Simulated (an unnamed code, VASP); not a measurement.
# Ir5Rh: VASP beside the unnamed code

```
Ir Rh
1.0
     2.73971   -0.00002   -0.00014
    -0.00003    5.47957   -0.00012
     0.00029    0.00013   11.54214
Ir Rh
10 2
Direct
  0.00000 0.50000 0.83300
  0.00003 0.00000 0.83301
  0.00001 0.49999 0.16699
  0.99997 0.00002 0.16701
  0.49998 0.25001 0.33211
  0.50000 0.74999 0.33211
  0.00004 0.00001 0.50001
  0.99999 0.50000 0.50000
  0.50001 0.24999 0.66789
  0.49998 0.74999 0.66789
  0.50001 0.25000 0.99999
  0.49998 0.74999 0.00000
```

Change from the starting cell: cell x2, atoms moved at random (sigma 0.15 Å) and cell strained at random (1.5 %), then relaxed without symmetry.

Alike in both runs: functional PBE; k mesh 8 × 4 × 2; occupations gaussian, width 0.2 eV; no spin polarisation.

The unnamed code relaxed the structure, and its values are those at the end. VASP's run is a single point on that final structure, the one shown.

|  | VASP | unnamed code |
| --- | --- | --- |
| version | VASP 6.6.1 | unnamed code |
| potentials or method | VASP PAW PBE potentials, release 64 (Ir, Rh_pv), cutoff 520 eV | scalar-relativistic, plane waves, PAW |
| valence electrons in the cell | 120 | 204 |

|  | VASP | unnamed code | unnamed code less VASP |
| --- | --- | --- | --- |
| gap on the k mesh at the Fermi level (eV) | none | none | - |
| pressure (GPa) | 0.4 | 0.0 | -0.41 |
| rms of the force components (eV/Å) | 0.013 | 0.002 | -0.0108 |

A gap of «none» marks a metal or a gap that the smearing closes. VASP's potentials hold 120 valence electrons a cell and the unnamed code's 204, so a difference there can come from the potentials and not from the codes.

Spin-orbit coupling is off throughout.

Cost of the runs:

|  | VASP | unnamed code |
| --- | --- | --- |
| wall time | not given | 252 s |
| run on | 1 core | 1 thread |
| processor | Intel Xeon Platinum 8488C (Sapphire Rapids) | Intel Xeon 6975P-C (Granite Rapids) |
| launch command | `mpirun -np 1 vasp_std > vasp.out` | `dft run input.yaml --threads 1 --pin off --max-ram 2560MiB --backend cpu --events-out ev --progress --plain --runs-dir out` |

Each run was timed once on a shared host, so it is rough. The unnamed code's time covers its whole relaxation, of 6 steps. The unnamed code was a development build. These times show the scale of the cost.
